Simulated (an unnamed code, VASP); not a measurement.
Ag2Pt: VASP beside the unnamed code

```
CELL_PARAMETERS angstrom
0.00000 2.98441 2.98441
2.98441 0.00000 2.98441
2.98441 2.98441 0.00000
ATOMIC_POSITIONS crystal
Ag 0.25000 0.25000 0.25000
Ag 0.75000 0.75000 0.75000
Pt 0.00000 0.00000 0.00000
```

Alike in both runs: task relaxation of cell and atoms; functional PBE; k mesh 6 × 6 × 6; occupations gaussian, width 0.1 eV; no spin polarisation.

|  | VASP | unnamed code |
| --- | --- | --- |
| version | VASP 6.6.1 | unnamed code |
| potentials or method | VASP PAW PBE potentials, release 64 (Ag, Pt), cutoff 600 eV | scalar-relativistic, plane waves, PAW |
| valence electrons in the cell | 32 | 56 |

The unnamed code gave:

```
gap on the k mesh at the Fermi level, each at its own relaxed structure (eV) : none
relaxed volume (Å³/atom)                                                     : 20.56
relaxed cell length with the largest relative difference (Å)                 : 4.435
```

Q: What did VASP give for the same quantities?

A: gap on the k mesh at the Fermi level, each at its own relaxed structure (eV): none; relaxed volume (Å³/atom): 20.60; relaxed cell length with the largest relative difference (Å): 4.438.

A gap of «none» marks a metal or a gap that the smearing closes. VASP's potentials hold 32 valence electrons a cell and the unnamed code's 56, so a difference there can come from the potentials and not from the codes.

Neither program's run includes spin-orbit coupling. Noted on VASP's run: the volume moved by over 15 %.

Time and hardware:

- unnamed code: 5.8 s of wall time on 1 thread of an Intel Xeon Platinum 8375C (Ice Lake), started by `dft run input.yaml --threads 1 --pin off --max-ram 2560MiB --backend cpu --events-out ev --progress --plain --runs-dir out`.

Each run was timed once on a shared host, so it is rough. The unnamed code's time covers its whole relaxation, of 4 steps. The unnamed code was a development build.
